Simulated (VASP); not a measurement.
Input of a VASP 6.6.1 run:

POSCAR

```
Ge
1.0
    0.0000000000      2.8066384794      4.9754337547
    2.5583949074      0.0000000000      4.9754337547
    2.5583949074      2.8066384794      0.0000000000
Ge
4
Direct
    0.7818700000      0.7818700000      0.2181300000
    0.2181300000      0.2181300000      0.7818700000
    0.2735100000      0.7264900000      0.2735100000
    0.7264900000      0.2735100000      0.7264900000
```

Contents of INCAR.step1:

```
ALGO     = Normal         # electronic algorithm
EDIFF    = 1E-4           # SCF threshold, eV
ENCUT    = 520            # plane-wave cutoff, eV
GGA      = PE             # functional
ISMEAR   = 0              # smearing method
LASPH    = True           # aspherical terms in the spheres
LCHARG   = False          # write CHGCAR
LREAL    = False          # projectors in reciprocal space
LWAVE    = True           # write WAVECAR
NBANDS   = 36             # bands
NELM     = 80             # most SCF steps
PREC     = Accurate       # precision mode
SIGMA    = 0.1            # smearing width, eV
```

INCAR.step2

```
ALGO     = Normal         # electronic algorithm
EDIFF    = 1E-7           # SCF threshold, eV
ENCUT    = 520            # plane-wave cutoff, eV
ISIF     = 2              # what is computed and relaxed
ISMEAR   = 0              # smearing method
ISTART   = 1            
LASPH    = True           # aspherical terms in the spheres
LCHARG   = False          # write CHGCAR
LMIXTAU  = True         
LREAL    = False          # projectors in reciprocal space
LWAVE    = False          # write WAVECAR
METAGGA  = R2SCAN         # meta-GGA
NBANDS   = 36             # bands
NELM     = 80             # most SCF steps
PREC     = Accurate       # precision mode
SIGMA    = 0.1            # smearing width, eV
```

KPOINTS

```
k-points
0
Gamma
  6 6 6
```

Potentials or basis: VASP PAW PBE potentials, release 64 (Ge_d).

Launch:

```sh
$ cat potpaw_PBE.64/Ge_d/POTCAR > POTCAR
$ cp INCAR.step1 INCAR
$ mpirun -np 1 vasp_std > vasp.out
$ cp INCAR.step2 INCAR
$ mpirun -np 1 vasp_std > vasp.out
```

Q: Predict the band gap on the k mesh.

A: Zero (bands 28 and 29 overlap by 3.93 eV).

Q: What does it give for the pressure?

A: 4.5 GPa.

Forces in eV/Å, atoms in the order of the input:
```
Ge   0.000  0.000 -0.031
Ge   0.000  0.000  0.031
Ge   0.000  0.021  0.000
Ge   0.000 -0.021  0.000
```

Caveat: the cell stands under pressure; the PAW data sets were made with another functional, which shifts forces and pressure a little.

The r2SCAN single point behind this (4 atoms in its input) took 7.6 min (wall time) on one MPI rank of Intel Xeon Platinum 8375C (Ice Lake). The host was shared with other jobs.
